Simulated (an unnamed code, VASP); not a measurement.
# GeSe5: VASP beside the unnamed code

```xyz
6
Lattice="0.0000 4.0286 4.0286 4.0286 0.0000 4.0286 4.0286 4.0286 0.0000" Properties=species:S:1:pos:R:3 pbc="T T T"
Ge    0.0000    0.0000    0.0000
Se    2.0143    2.0143    2.0143
Se    4.9812    3.0760    3.0760
Se    4.9812    4.9812    4.9812
Se    3.0760    4.9812    3.0760
Se    3.0760    3.0760    4.9812
```

Change from the starting cell: species swapped into the ZrCu5 type (F-43m, No. 216).

Alike in both runs: functional PBE; k mesh 3 × 3 × 3; occupations gaussian, width 0.2 eV; no spin polarisation.

The unnamed code relaxed the structure, and its values are those at the end. VASP's run is a single point on that final structure, the one shown.

|  | VASP | unnamed code |
| --- | --- | --- |
| version | VASP 6.6.1 | unnamed code |
| potentials or method | VASP PAW PBE potentials, release 64 (Ge_d, Se) | scalar-relativistic, plane waves, PAW |
| plane-wave cutoff (eV) | 500 | 420 |
| valence electrons in the cell | 44 | 94 |

|  | VASP | unnamed code | unnamed code less VASP |
| --- | --- | --- | --- |
| gap on the k mesh at the Fermi level (eV) | none | none | - |
| pressure (GPa) | 0.2 | 0.2 | -0.01 |
| rms of the force components (eV/Å) | 0.033 | 0.030 | -0.0035 |

A gap of «none» marks a metal or a gap that the smearing closes. With one functional, cell and mesh, what is left measures potentials, basis and numerics. VASP's potentials hold 44 valence electrons a cell and the unnamed code's 94, so a difference there can come from the potentials and not from the codes.

The k mesh is coarse, so the values compare programs but aren't converged.

Run times:

- unnamed code: 24 s of wall time on 1 thread of an Arm Neoverse V2, started by `dft run input.yaml --threads 1 --pin off --max-ram 2560MiB --backend cpu --events-out ev --progress --plain --runs-dir out`.

Each time is that of a single run on a shared host, so it is rough. The unnamed code's time covers its whole relaxation, of 6 steps. The unnamed code was a development build. These times show the scale of the cost.
